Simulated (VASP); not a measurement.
Wanted: the native input for a VASP 6.6.1 run.

| Item | Value |
| --- | --- |
| Task | single point |
| Functional | r2SCAN |
| Potentials or basis | VASP PAW PBE potentials, release 64 (Be, Cr_pv) |
| Cutoff | 520 eV |
| k mesh | 14 × 14 × 14 |
| Occupations | gaussian, width 0.1 eV |
| Spin | no spin polarisation |
| Dipole correction | no |
| Further INCAR settings | ALGO = Normal; EDIFF = 1e-06; NBANDS = 27 |

The system is BeCr3.

```
Be Cr
1.0
     3.48699    0.00000    0.00000
     0.00000    3.48699    0.00000
     0.00000    0.00000    3.48699
Be Cr
1 3
Cartesian
  0.0000 0.0000 0.0000
  0.0000 1.7435 1.7435
  1.7435 0.0000 1.7435
  1.7435 1.7435 0.0000
```

These files were run (other wordings do the same):

POSCAR

```
BeCr3
1.0
    3.4869907542      0.0000000000      0.0000000000
    0.0000000000      3.4869907542      0.0000000000
    0.0000000000      0.0000000000      3.4869907542
Be Cr
1 3
Direct
    0.0000000000      0.0000000000      0.0000000000
    0.0000000000      0.5000000000      0.5000000000
    0.5000000000      0.0000000000      0.5000000000
    0.5000000000      0.5000000000      0.0000000000
```

INCAR.step1

```
SYSTEM = BeCr3
PREC = Accurate ; ENCUT = 520
ISMEAR = 0 ; SIGMA = 0.1
LREAL = .FALSE. ; LASPH = .TRUE.
NELM = 80 ; NBANDS = 27
GGA = PE ; ALGO = Normal
EDIFF = 1E-4 ; LWAVE = .TRUE.
LCHARG = .FALSE.
```

INCAR.step2

```
SYSTEM = BeCr3
PREC = Accurate ; ENCUT = 520
EDIFF = 1E-6 ; ISMEAR = 0
SIGMA = 0.1 ; LREAL = .FALSE.
LASPH = .TRUE. ; NELM = 80
ALGO = Normal ; ISIF = 2
LWAVE = .FALSE. ; LCHARG = .FALSE.
METAGGA = R2SCAN ; LMIXTAU = .TRUE.
NBANDS = 27 ; ISTART = 1
```

KPOINTS

```
Automatic mesh
0
G
  14 14 14
  0 0 0
```

Potentials or basis: VASP PAW PBE potentials, release 64 (Be, Cr_pv).

Command:

```console
$ cat potpaw_PBE.64/Be/POTCAR potpaw_PBE.64/Cr_pv/POTCAR > POTCAR
$ cp INCAR.step1 INCAR
$ mpirun -np 1 vasp_std > vasp.out
$ cp INCAR.step2 INCAR
$ mpirun -np 1 vasp_std > vasp.out
```

It gave:

```
Pressure               : 0.5 GPa
Band gap on the k mesh : zero (bands 19 and 20 overlap by 1.35 eV)
```

Caveat: the PAW data sets were made with another functional, which shifts forces and pressure a little; the run has no spin polarisation.

Wall time 3.3 min on 1 thread of Intel(R) Xeon(R) 6975P-C (Granite Rapids), on a shared host, peak memory 0.25 GiB.
